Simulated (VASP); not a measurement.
# In2SbAs (P-4m2) in VASP: further runs

Runs on In2SbAs. Level: PBE. Tasks: single point, relaxation of cell and atoms.

Everything below comes from runs of VASP 6.6.1. Logs are shortened: lines on timing, memory, paths and dates and some standing lists are left out, and cuts for length are marked.

### Step 1. The cell of the first run

The structure is tetragonal, space group P-4m2 (No. 115). The conventional cell has a = 4.203 Å, b = 4.203 Å, c = 5.944 Å, α = 90.00°, β = 90.00°, γ = 90.00°. Within 3.4 Å of In (site symmetry 2mm) lie 2 Sb at 2.57 Å and 2 As at 2.57 Å. Within 3.4 Å of Sb (site symmetry -4m2) lie 4 In at 2.57 Å. As (site symmetry -4m2) has 4 In at 2.57 Å within 3.4 Å.

### Step 2. Single point, PBE

Contents of INCAR:

```
SYSTEM = In2SbAs
  PREC = Accurate
  ENCUT = 500
  EDIFF = 1E-6
  ISMEAR = 0
  SIGMA = 0.1
  LREAL = .False.
  LASPH = .True.
  NELM = 120
  ALGO = Normal
  ISIF = 2
  LWAVE = .False.
  LCHARG = .False.
  GGA = PE
  NBANDS = 26
  GGA_COMPAT = .False.
```

Contents of KPOINTS:

```
Automatic mesh
0
Gamma
  4 4 4
  0 0 0
```

Contents of POSCAR:

```
In2SbAs
1.0
    4.2027357000      0.0000000000      0.0000000000
    0.0000000000      4.2027357000      0.0000000000
    0.0000000000      0.0000000000      5.9435658200
In Sb As
2 1 1
Direct
    0.5000000000      0.0000000000      0.7500000000
    0.0000000000      0.5000000000      0.2500000000
    0.0000000000      0.0000000000      0.5000000000
    0.5000000000      0.5000000000      0.0000000000
```

Potentials or basis: VASP PAW PBE potentials, release 64 (In_d, Sb, As).

Started as:

```bash
$ cat potpaw_PBE.64/In_d/POTCAR potpaw_PBE.64/Sb/POTCAR potpaw_PBE.64/As/POTCAR > POTCAR
$ mpirun -np 1 vasp_std > vasp.out
```

OUTCAR:

```text
SYSTEM = In2SbAs
   PREC = Accurate
   ENCUT = 500
   EDIFF = 1E-6
   ISMEAR = 0
   LREAL = .False.
   LASPH = .True.
   NELM = 120
   ISIF = 2
   GGA = PE

 ion  position               nearest neighbor table
   1  0.500  0.000  0.750-   3 2.57   4 2.57   4 2.57   3 2.57
   2  0.000  0.500  0.250-   3 2.57   4 2.57   3 2.57   4 2.57
   3  0.000  0.000  0.500-   1 2.57   2 2.57   2 2.57   1 2.57
   4  0.500  0.500  0.000-   1 2.57   2 2.57   1 2.57   2 2.57

  LATTYP: Found a simple tetragonal cell.
 ALAT       =     4.2027357000
 C/A-ratio  =     1.4142135609

  Lattice vectors:

 A1 = (   4.2027357000,   0.0000000000,   0.0000000000)
 A2 = (   0.0000000000,   4.2027357000,   0.0000000000)
 A3 = (   0.0000000000,   0.0000000000,   5.9435658200)

Analysis of symmetry for initial positions (statically):
=====================================================================
 Subroutine PRICEL returns:
 Original cell was already a primitive cell.

 Routine SETGRP: Setting up the symmetry group for a
 simple tetragonal supercell.

 Subroutine GETGRP returns: Found  8 space group operations
 (whereof  8 operations were pure point group operations)
 out of a pool of 16 trial point group operations.

The static configuration has the point symmetry D_2d.

Analysis of symmetry for dynamics (positions and initial velocities):
=====================================================================
 Subroutine PRICEL returns:
 Original cell was already a primitive cell.

 Routine SETGRP: Setting up the symmetry group for a
 simple tetragonal supercell.

 Subroutine GETGRP returns: Found  8 space group operations
 (whereof  8 operations were pure point group operations)
 out of a pool of 16 trial point group operations.

The dynamic configuration has the point symmetry D_2d.

 Subroutine INISYM returns: Found  8 space group operations
 (whereof  8 operations are pure point group operations),
 and found     1 'primitive' translations

----------------------------------------------------------------------------------------

                                     Primitive cell

  volume of cell :     104.9811

  direct lattice vectors                    reciprocal lattice vectors
     4.202735700  0.000000000  0.000000000     0.237940254  0.000000000  0.000000000
     0.000000000  4.202735700  0.000000000     0.000000000  0.237940254  0.000000000
     0.000000000  0.000000000  5.943565820     0.000000000  0.000000000  0.168249167

  length of vectors
     4.202735700  4.202735700  5.943565820     0.237940254  0.237940254  0.168249167

  position of ions in fractional coordinates (direct lattice)
     0.500000000  0.000000000  0.750000000
     0.000000000  0.500000000  0.250000000
     0.000000000  0.000000000  0.500000000
     0.500000000  0.500000000  0.000000000

  ion indices of the primitive-cell ions
   primitive index   ion index
                 1           1
                 2           2
                 3           3
                 4           4

----------------------------------------------------------------------------------------

 KPOINTS: Automatic mesh

Automatic generation of k-mesh.
 Grid dimensions read from file:
 generate k-points for:    4    4    4

 Generating k-lattice:

  Cartesian coordinates                     Fractional coordinates (reciprocal lattice)
     0.059485064  0.000000000  0.000000000     0.250000000  0.000000000  0.000000000
     0.000000000  0.059485064  0.000000000     0.000000000  0.250000000  0.000000000
     0.000000000  0.000000000  0.042062292     0.000000000  0.000000000  0.250000000

  Length of vectors
     0.059485064  0.059485064  0.042062292

  Shift w.r.t. Gamma in fractional coordinates (k-lattice)
     0.000000000  0.000000000  0.000000000

 Subroutine IBZKPT returns following result:
 ===========================================

 Found     18 irreducible k-points:

 Following reciprocal coordinates:
            Coordinates               Weight
  0.000000  0.000000  0.000000      1.000000
  0.250000  0.000000  0.000000      4.000000
  0.500000  0.000000  0.000000      2.000000
  0.250000  0.250000  0.000000      4.000000
  0.500000  0.250000  0.000000      4.000000
  0.500000  0.500000  0.000000      1.000000
[... 10 lines left out ...]
  0.500000  0.250000  0.500000      4.000000
  0.500000  0.500000  0.500000      1.000000
   k-points           NKPTS =     18   k-points in BZ     NKDIM =     18   number of bands    NBANDS=     26
   number of dos      NEDOS =    301   number of ions     NIONS =      4
   total plane-waves  NPLWV =  49152
   dimension x,y,z NGX =    32 NGY =   32 NGZ =   48
   dimension x,y,z NGXF=    64 NGYF=   64 NGZF=   96
   ions per type =               2   1   1
   NGX,Y,Z   is equivalent  to a cutoff of  12.66, 12.66, 13.43 a.u.
   NGXF,Y,Z  is equivalent  to a cutoff of  25.32, 25.32, 26.85 a.u.
 SYSTEM =  In2SbAs
   PREC   = accura    normal or accurate (medium, high low for compatibility)
   ISTART =      0    job   : 0-new  1-cont  2-samecut
   ICHARG =      2    charge: 1-file 2-atom 10-const
   ISPIN  =      1    spin polarized calculation?
   LNONCOLLINEAR =      F non collinear calculations
   LSORBIT =      F    spin-orbit coupling
   LASPH  =      T    aspherical Exc in radial PAW
   ENCUT  =  500.0 eV  36.75 Ry    6.06 a.u.   7.66  7.66 10.84*2*pi/ulx,y,z
   NELM   =    120;   NELMIN=  2; NELMDL= -5     # of ELM steps
   EDIFF  = 0.1E-05   stopping-criterion for ELM
   LREAL  =      F    real-space projection
[... 7 lines left out ...]
   TEBEG  =    0.0;   TEEND  =   0.0 temperature during run
   PSTRESS=    0.0 pullay stress
   NELECT =      36.0000    total number of electrons
   NUPDOWN=      -1.0000    fix difference up-down
   EMIN   =  10.00;   EMAX   =-10.00  energy-range for DOS
   EFERMI =   0.00;   METHOD = LEGACY
   ISMEAR =     0;   SIGMA  =   0.10  broadening in eV -4-tet -1-fermi 0-gaus
   EFERMI_NEDOS =   21; number of points for ismear=-14 and -15
   IALGO  =     38    algorithm
   IMIX   =      4    mixing-type and parameters
     AMIX     =   0.40;   BMIX     =  1.00
     AMIX_MAG =   1.60;   BMIX_MAG =  1.00
  volume/ion in A,a.u.               =      26.25       177.11
  Fermi-wavevector in a.u.,A,eV,Ry     =   1.145879  2.165396 17.864962  1.313038
  Thomas-Fermi vector in A             =   2.282565
   LORBIT       =      0    0 simple, 1 ext, 2 COOP (PROOUT), +10 PAW based schemes
   GGA     = PE    functional components
   LHFCALC =     F    Hartree Fock is set to
   AEXX    =    0.0000 exact exchange contribution
   IVDW    =     0    specifies the selected vdW correction
   LEPSILON=     F    determine dielectric tensor
   LRPA    =     F    only Hartree local field effects (RPA)
 non-spin polarized calculation
 Gauss-broadening in eV      SIGMA  =   0.10
  energy-cutoff  :      500.00
  volume of cell :      104.98
 maximum number of plane-waves:      2701
 NGX is ok and might be reduce to    32
   NGX = 15   NGY = 15   NGZ = 21

 number of electron      36.0000013 magnetization

 Free energy of the ion-electron system (eV)
  ---------------------------------------------------
  ext. energy  EPLUGINS =         0.00000000
  ---------------------------------------------------
  free energy    TOTEN  =       -13.16259723 eV

  energy without entropy =      -13.16257604  energy(sigma->0) =      -13.16258664

 E-fermi :   6.9254     XC(G=0):  -9.5788

 val. band max:        6.6980893074   @ k =   0.0000   0.0000   0.0000
 cond. band min:       7.1365898640   @ k =   0.0000   0.0000   0.0000
 fundamental gap:      0.4385005565
 Fermi energy:         6.9253911147

 k-point     1 :       0.0000    0.0000    0.0000
  band No.  band energies     occupation
      1      -8.5145      2.00000
      2      -8.3271      2.00000
      3      -8.3271      2.00000
      4      -8.3214      2.00000
      5      -8.1936      2.00000
      6      -8.1936      2.00000
[... 18 lines left out ...]
     25      13.4356      0.00000
     26      15.9913      0.00000

 k-point     2 :       0.2500    0.0000    0.0000
  band No.  band energies     occupation
      1      -8.4963      2.00000
      2      -8.3707      2.00000
      3      -8.3157      2.00000
      4      -8.3013      2.00000
      5      -8.2231      2.00000
      6      -8.2038      2.00000
[... 18 lines left out ...]
     25      13.9419      0.00000
     26      14.0377      0.00000

 k-point     3 :       0.5000    0.0000    0.0000
  band No.  band energies     occupation
      1      -8.4828      2.00000
      2      -8.4118      2.00000
      3      -8.3017      2.00000
      4      -8.2928      2.00000
      5      -8.2326      2.00000
      6      -8.2170      2.00000
[... 18 lines left out ...]
     25      12.0581      0.00000
     26      12.5703      0.00000

 k-point     4 :       0.2500    0.2500    0.0000
  band No.  band energies     occupation
      1      -8.5062      2.00000
      2      -8.4130      2.00000
      3      -8.2874      2.00000
      4      -8.2676      2.00000
      5      -8.2431      2.00000
      6      -8.1948      2.00000
[... 18 lines left out ...]
     25      12.8305      0.00000
     26      12.9343      0.00000
[... 322 lines left out ...]
      1      -8.4848      2.00000
      2      -8.4131      2.00000
      3      -8.3008      2.00000
      4      -8.2687      2.00000
      5      -8.2530      2.00000
      6      -8.2226      2.00000
[... 18 lines left out ...]
     25      12.2912      0.00000
     26      12.2954      0.00000

 k-point    17 :       0.5000    0.2500    0.5000
  band No.  band energies     occupation
      1      -8.5132      2.00000
      2      -8.4243      2.00000
      3      -8.2977      2.00000
      4      -8.2602      2.00000
      5      -8.2335      2.00000
      6      -8.2183      2.00000
[... 18 lines left out ...]
     25      13.6742      0.00000
     26      13.9705      0.00000

 k-point    18 :       0.5000    0.5000    0.5000
  band No.  band energies     occupation
      1      -8.5383      2.00000
      2      -8.4407      2.00000
      3      -8.2831      2.00000
      4      -8.2228      2.00000
      5      -8.2228      2.00000
      6      -8.2078      2.00000
[... 18 lines left out ...]
     25      12.1843      0.00000
     26      12.1843      0.00000

------------------------ aborting loop because EDIFF is reached ----------------------------------------

  FORCE on cell =-STRESS in cart. coord.  units (eV):
  Direction    XX          YY          ZZ          XY          YZ          ZX
  --------------------------------------------------------------------------------------
  -------------------------------------------------------------------------------------
  Total       11.6033582     11.6033582     10.8640282      0.0000000      0.0000000     -0.0000000
  in kB      177.0855181    177.0855181    165.8021788      0.0000000      0.0000000     -0.0000000
  external PRESSURE =     173.3244050 kB  Pullay stress =       0.0000000 kB

 VOLUME and BASIS-vectors are now :
 -----------------------------------------------------------------------------
  energy-cutoff  :      500.00
  volume of cell :      104.98
      direct lattice vectors                 reciprocal lattice vectors
     4.202735700  0.000000000  0.000000000     0.237940254  0.000000000  0.000000000
     0.000000000  4.202735700  0.000000000     0.000000000  0.237940254  0.000000000
     0.000000000  0.000000000  5.943565820     0.000000000  0.000000000  0.168249167

 POSITION                                       TOTAL-FORCE (eV/Angst)
 -----------------------------------------------------------------------------------
      2.10137      0.00000      4.45767         0.000000     -0.000000      1.712883
      0.00000      2.10137      1.48589        -0.000000      0.000000     -1.712883
      0.00000      0.00000      2.97178        -0.000000      0.000000      0.000000
      2.10137      2.10137      0.00000         0.000000     -0.000000      0.000000
 -----------------------------------------------------------------------------------
    total drift:                                0.000000      0.000000      0.000000

  FREE ENERGIE OF THE ION-ELECTRON SYSTEM (eV)
  ---------------------------------------------------
  free  energy   TOTEN  =       -13.1625972277 eV

  energy  without entropy=      -13.1625760425  energy(sigma->0) =      -13.16258664
```

Run time: 41 s. Hardware: 1 thread of Intel Xeon 8481C, shared host; peak memory 0.24 GiB.

Results:

| Property | Result |
| --- | --- |
| Free energy | -13.1626 eV |
| Pressure | 17.3 GPa |
| Largest force | 1.713 eV/Å |
| Band gap on the k mesh | 0.44 eV |

Forces in eV/Å, atoms in the order of the input:
```
In   0.000  0.000  1.713
In   0.000  0.000 -1.713
Sb   0.000  0.000  0.000
As   0.000  0.000  0.000
```

Caveat: the cell stands under pressure; semilocal functionals underestimate gaps, and a narrow one can read as zero; spin-orbit coupling is left out, which moves the levels of the heavy elements; forces of over 1 eV/Å act on the atoms, so gaps and moduli don't describe the material at rest. A k mesh can miss the band edges.

### Step 3. Single point, PBE

This run uses another cell than the first one, of 33.01 Å³/atom.

Contents of INCAR:

```
SYSTEM = In2SbAs
PREC = Accurate
ENCUT = 500
EDIFF = 1E-6
ISMEAR = 0
SIGMA = 0.1
LREAL = .False.
LASPH = .True.
NELM = 120
ALGO = Normal
ISIF = 2
LWAVE = .False.
LCHARG = .False.
GGA = PE
NBANDS = 26
GGA_COMPAT = .False.
```

Contents of KPOINTS:

```
regular mesh
0
Gamma
  4 4 4
  0 0 0
```

Contents of POSCAR:

```
In2SbAs
1.0
    4.5619650420      0.0000000000      0.0000000000
    0.0000000000      4.5619650420      0.0000000000
    0.0000000000      0.0000000000      6.3452233785
In Sb As
2 1 1
Direct
    0.5000000000      0.0000000000      0.7667649697
    0.0000000000      0.5000000000      0.2332350303
    0.0000000000      0.0000000000      0.5000000000
    0.5000000000      0.5000000000      0.0000000000
```

Potentials or basis: VASP PAW PBE potentials, release 64 (In_d, Sb, As).

Started as:

```bash
$ cat potpaw_PBE.64/In_d/POTCAR potpaw_PBE.64/Sb/POTCAR potpaw_PBE.64/As/POTCAR > POTCAR
$ mpirun -np 1 vasp_std > vasp.out
```

Wall time 72 s (1 thread of Intel Xeon 8481C, shared host); peak memory 0.26 GiB.

The run converged. Its results:

- Free energy: -14.5004 eV
- Pressure: 0.1 GPa
- Largest force: 0.004 eV/Å
- Band gap on the k mesh: 0.01 eV

Forces on the atoms (eV/Å):
```
In   0.000  0.000 -0.004
In   0.000  0.000  0.004
Sb   0.000  0.000  0.000
As   0.000  0.000  0.000
```

Levels at points of the mesh, in eV from the valence-band top:
| k point | band 16 | band 17 | band 18 | band 19 | band 20 | band 21 |
| --- | --- | --- | --- | --- | --- | --- |
| (0.00, 0.00, 0.00) | -0.72 | 0.00 | 0.00 | 0.01 | 1.52 | 1.59 |
| (0.50, 0.00, 0.00) | -2.44 | -1.37 | -0.69 | 1.68 | 2.42 | 4.22 |
| (0.50, 0.50, 0.00) | -2.06 | -2.06 | -1.95 | 1.41 | 1.65 | 1.67 |
| (0.00, 0.00, 0.50) | -1.68 | -1.02 | -1.02 | 1.57 | 1.85 | 2.29 |
| (0.50, 0.00, 0.50) | -0.89 | -0.87 | -0.61 | 0.20 | 0.91 | 3.98 |
| (0.50, 0.50, 0.50) | -2.64 | -2.54 | -2.54 | 3.54 | 3.54 | 3.99 |

Caveat: the smearing spreads over this small gap; semilocal functionals underestimate gaps, and a narrow one can read as zero; spin-orbit coupling is left out, which moves the levels of the heavy elements. A k mesh can miss the band edges.

### Step 4. Relaxation of cell and atoms, PBE

Contents of INCAR:

```
SYSTEM = In2SbAs
PREC = Accurate
ENCUT = 500
EDIFF = 1E-7
ISMEAR = 0
SIGMA = 0.1
LREAL = .FALSE.
LASPH = .TRUE.
NELM = 120
ALGO = Normal
ISIF = 3
LWAVE = .FALSE.
LCHARG = .FALSE.
GGA = PE
IBRION = 2
NSW = 90
EDIFFG = -0.04
GGA_COMPAT = .FALSE.
NELMIN = 4
```

Contents of KPOINTS:

```
Automatic mesh
0
G
  4 4 4
  0 0 0
```

Contents of POSCAR:

```
In2SbAs
1.0
    4.2027357000      0.0000000000      0.0000000000
    0.0000000000      4.2027357000      0.0000000000
    0.0000000000      0.0000000000      5.9435658200
In Sb As
2 1 1
Direct
    0.5000000000      0.0000000000      0.7500000000
    0.0000000000      0.5000000000      0.2500000000
    0.0000000000      0.0000000000      0.5000000000
    0.5000000000      0.5000000000      0.0000000000
```

Started as:

```bash
$ cat potpaw_PBE.64/In_d/POTCAR potpaw_PBE.64/Sb/POTCAR potpaw_PBE.64/As/POTCAR > POTCAR
$ mpirun -np 1 vasp_std > vasp.out
```

Wall time 7 min (1 thread of Intel Xeon (Emerald Rapids), shared host); peak memory 0.25 GiB.

It converged, with:

```
Free energy                           : -14.4979 eV
Relaxed volume                        : 33.14 Å³/atom
Relaxed cell                          : a = 4.563 Å, b = 4.563 Å, c = 6.366 Å, α = 90.00°, β = 90.00°, γ = 90.00°
Space group after relaxing (to 0.1 Å) : P-4m2 (No. 115)
Energy gained by relaxing             : 333.8 meV/atom
Ionic steps                           : 6
Pressure after relaxing               : 0.0 GPa
Largest force after relaxing          : 0.010 eV/Å
Band gap on the k mesh                : zero (filled and empty bands touch)
```

Forces on the atoms (eV/Å):
```
In   0.000  0.000 -0.010
In   0.000  0.000  0.010
Sb   0.000  0.000  0.000
As   0.000  0.000  0.000
```

Stress tensor (GPa, compression positive):
```
 0.00  0.00  0.00
 0.00  0.00  0.00
 0.00  0.00 -0.13
```

Step by step:
```csv
step,energy change (eV),largest force (eV/Å),pressure (GPa),volume (Å³)
1,0.0000,1.7127,17.33,104.98
2,-0.9850,0.0587,-4.40,154.29
3,-1.3127,0.4333,-0.19,133.39
4,-1.3125,0.4174,-0.38,134.01
5,-1.3273,0.2432,-0.26,133.42
6,-1.3353,0.0104,-0.04,132.56
```

Final structure:
```yaml
crystal:
  lattice:
    - [4.56304, 0.00000, 0.00000]
    - [0.00000, 4.56304, 0.00000]
    - [0.00000, 0.00000, 6.36650]
  atoms:
    - { symbol: In, position: [0.50000, 0.00000, 0.76683] }
    - { symbol: In, position: [0.00000, 0.50000, 0.23317] }
    - { symbol: Sb, position: [0.00000, 0.00000, 0.50000] }
    - { symbol: As, position: [0.50000, 0.50000, 0.00000] }
```

Levels at points of the mesh, in eV from the Fermi level:
```csv
k point,band 14,band 15,band 16,band 17,band 18,band 19,band 20,band 21,band 22
"(0.00, 0.00, 0.00)",-2.21,-2.21,-0.77,-0.03,-0.03,-0.03,1.50,1.57,3.32
"(0.50, 0.00, 0.00)",-4.77,-2.58,-2.47,-1.38,-0.70,1.65,2.39,4.18,4.28
"(0.50, 0.50, 0.00)",-5.67,-2.20,-2.09,-2.09,-1.97,1.37,1.63,1.63,1.63
"(0.00, 0.00, 0.50)",-3.41,-1.69,-1.69,-1.03,-1.03,1.55,1.83,2.25,2.80
"(0.50, 0.00, 0.50)",-5.33,-1.35,-0.92,-0.91,-0.63,0.16,0.87,3.95,4.05
"(0.50, 0.50, 0.50)",-5.56,-2.66,-2.66,-2.56,-2.56,3.48,3.48,3.95,4.31
```

Caveat: the k points lie up to 0.34 Å⁻¹ apart in the final cell; the volume moved by over 15 % at a fixed basis, so the end points are rough; semilocal functionals underestimate gaps, and a narrow one can read as zero; spin-orbit coupling is left out, which moves the levels of the heavy elements.

### Step 5. Summary

| task | cell | gap on the mesh (eV) | pressure (GPa) | largest force (eV/Å) |
| --- | --- | --- | --- | --- |
| single point | a = 4.203, b = 4.203, c = 5.944 Å, 4 atoms, atomic positions A | 0.44 | 17.3 | 1.71 |
| single point | a = 4.562, b = 4.562, c = 6.345 Å, 4 atoms, atomic positions B | 0.01 | 0.1 | - |
| relaxation of cell and atoms | relaxed from a = 4.203, b = 4.203, c = 5.944 Å, 4 atoms, atomic positions A | none | 0.0 | 0.01 |

Alike in all rows: level PBE; potentials or basis VASP PAW PBE potentials, release 64 (In_d, Sb, As); no spin polarisation; k mesh 4 × 4 × 4; cutoff (eV) 500; smearing gaussian 0.1 eV.

Caveats: some runs use coarse meshes; semilocal functionals underestimate gaps, and a narrow one can read as zero; spin-orbit coupling is left out, which moves the levels of the heavy elements; the cell stands under pressure (at least some runs); forces of over 1 eV/Å act on the atoms, so gaps and moduli don't describe the material at rest (at least some runs); the smearing spreads over this small gap (at least some runs); the volume moved by over 15 % at a fixed basis, so the end points are rough (at least some runs).

Total energies depend on the potentials used, so only differences within one code and one set of settings carry meaning.

The gap in the log of VASP goes by the Fermi energy; the results here count the filled bands.